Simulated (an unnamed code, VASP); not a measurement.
## One calculation of Fe3Co, two programs

Contents of POSCAR:

```
Fe3Co
1.0
    4.0235794450      0.0000000000      0.0000000000
    0.0000000000      4.0235794450      0.0000000000
    0.0000000000      0.0000000000      2.8277051700
Fe Co
3 1
Direct
    0.5000000000      0.5000000000      0.0000000000
    0.5000000000      0.0000000000      0.5000000000
    0.0000000000      0.5000000000      0.5000000000
    0.0000000000      0.0000000000      0.0000000000
```

INCAR.step1

```
SYSTEM = Fe3Co
PREC = Accurate
ENCUT = 520
ISMEAR = 0
SIGMA = 0.05
LREAL = .False.
LASPH = .True.
NELM = 150
ISPIN = 2
MAGMOM = 2.96 3.16 3.16 2.11
LMAXMIX = 4
NBANDS = 28
GGA = PE
ALGO = Normal
EDIFF = 1E-4
LWAVE = .True.
LCHARG = .False.
```

File INCAR.step2:

```
SYSTEM = Fe3Co
PREC = Accurate
ENCUT = 520
EDIFF = 1E-7
ISMEAR = 0
SIGMA = 0.05
LREAL = .False.
LASPH = .True.
NELM = 150
ALGO = Normal
ISIF = 2
LWAVE = .False.
LCHARG = .False.
ISPIN = 2
MAGMOM = 2.96 3.16 3.16 2.11
LORBIT = 11
LMAXMIX = 4
METAGGA = R2SCAN
LMIXTAU = .True.
NBANDS = 28
ISTART = 1
```

Contents of KPOINTS:

```
Automatic mesh
0
Gamma
  5 5 7
  0 0 0
```

Input for the unnamed code:

```yaml
crystal:
  lattice:
    - [4.023579445, 0.0, 0.0]
    - [0.0, 4.023579445, 0.0]
    - [0.0, 0.0, 2.82770517]
  atoms:
    - { symbol: Fe, position: [0.5, 0.5, 0.0], spin: 2.96 }
    - { symbol: Fe, position: [0.5, 0.0, 0.5], spin: 3.16 }
    - { symbol: Fe, position: [0.0, 0.5, 0.5], spin: 3.16 }
    - { symbol: Co, position: [0.0, 0.0, 0.0], spin: 2.11 }
basis:
  ecutwfc: 500
kpoints:
  mp_grid: { grid: [5, 5, 7] }
hamiltonian:
  xc: r2scan
scf:
  occupations: { method: gaussian, width: 0.05 }
output:
  forces: true
  stress: true
  eigenvalues: true
  populations: true
magnetization:
  spin_polarized: true
```

Alike in both runs: task single point; functional r2SCAN; k mesh 5 × 5 × 7; occupations gaussian, width 0.05 eV; collinear spin.

```csv
,VASP,unnamed code
version,VASP 6.6.1,unnamed code
potentials or method,"VASP PAW PBE potentials, release 64 (Fe, Co)","scalar-relativistic, plane waves, PAW"
plane-wave cutoff (eV),520,500
valence electrons in the cell,33,65
```

The unnamed code gave:

* gap on the k mesh at the Fermi level (eV): none
* pressure (GPa): 0.4
* traceless stress, the component that is largest in VASP (GPa): -0.59
* net moment per atom (μB): 2.45
* size of the moment on the site where the two differ most (μB): 1.93

Q: Which values does VASP return?

A: gap on the k mesh at the Fermi level (eV): none; pressure (GPa): 0.1; traceless stress, the component that is largest in VASP (GPa): -0.42; net moment per atom (μB): 2.45; size of the moment on the site where the two differ most (μB): 1.82.

VASP's potentials were made for PBE, not for r2SCAN. Site moments also hang on the region over which each program counts them. A gap of «none» marks a metal or a gap that the smearing closes. VASP's potentials hold 33 valence electrons a cell and the unnamed code's 65, so a difference there can come from the potentials and not from the codes. The unnamed code's warnings: stability check not made.

Cost of the runs:

- unnamed code: 17 s of wall time on 1 thread of an Intel Xeon 6975P-C (Granite Rapids), started by `dft run input.yaml --threads 1 --pin off --max-ram 2560MiB --backend cpu --events-out ev --progress --plain --runs-dir out`.

Each time is that of a single run on a host shared with other jobs, which can slow it. A run may also have computed things that aren't shown. The unnamed code was a development build.
